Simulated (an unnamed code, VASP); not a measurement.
# One calculation of Re2Te, two programs

```
Re Te
1.0
     2.98669    0.00000    0.00000
     0.00000    7.67718    0.00000
     0.00000    0.00000    4.47646
Re Te
4 2
Direct
  0.23527 0.33765 0.00000
  0.76473 0.66235 0.00000
  0.73527 0.16235 0.50000
  0.26473 0.83765 0.50000
  0.00000 0.00000 0.00000
  0.50000 0.50000 0.50000
```

Alike in both runs: functional PBE; k mesh 4 × 4 × 4; occupations gaussian, width 0.1 eV; no spin polarisation.

The unnamed code relaxed the structure, and its values are those at the end. VASP's run is a single point on that final structure, the one shown.

|  | VASP | unnamed code |
| --- | --- | --- |
| version | VASP 6.6.1 | unnamed code |
| potentials or method | VASP PAW PBE potentials, release 64 (Re, Te) | scalar-relativistic, plane waves, PAW |
| plane-wave cutoff (eV) | 600 | 420 |
| valence electrons in the cell | 40 | 92 |

VASP gave:

| Property | Result |
| --- | --- |
| gap on the k mesh at the Fermi level (eV) | none |
| pressure (GPa) | 0.1 |
| rms of the force components (eV/Å) | 0.004 |

Problem. Estimate the unnamed code's values.

Solution. gap on the k mesh at the Fermi level (eV): none; pressure (GPa): 0.0; rms of the force components (eV/Å): 0.002.

A gap of «none» marks a metal or a gap that the smearing closes. VASP's potentials hold 40 valence electrons a cell and the unnamed code's 92, so a difference there can come from the potentials and not from the codes.

The k mesh is coarse, so the values compare programs but aren't converged. Spin-orbit coupling is off throughout.

Cost of the runs:

- unnamed code: 98 s of wall time on 1 thread of an Intel Xeon 6975P-C (Granite Rapids), started by `dft run input.yaml --threads 1 --pin off --max-ram 2560MiB --backend cpu --events-out ev --progress --plain --runs-dir out`.

Each time is that of a single run on a shared host, so it is rough. The unnamed code's time covers its whole relaxation, of 21 steps. The unnamed code was a development build. These times show the scale of the cost.
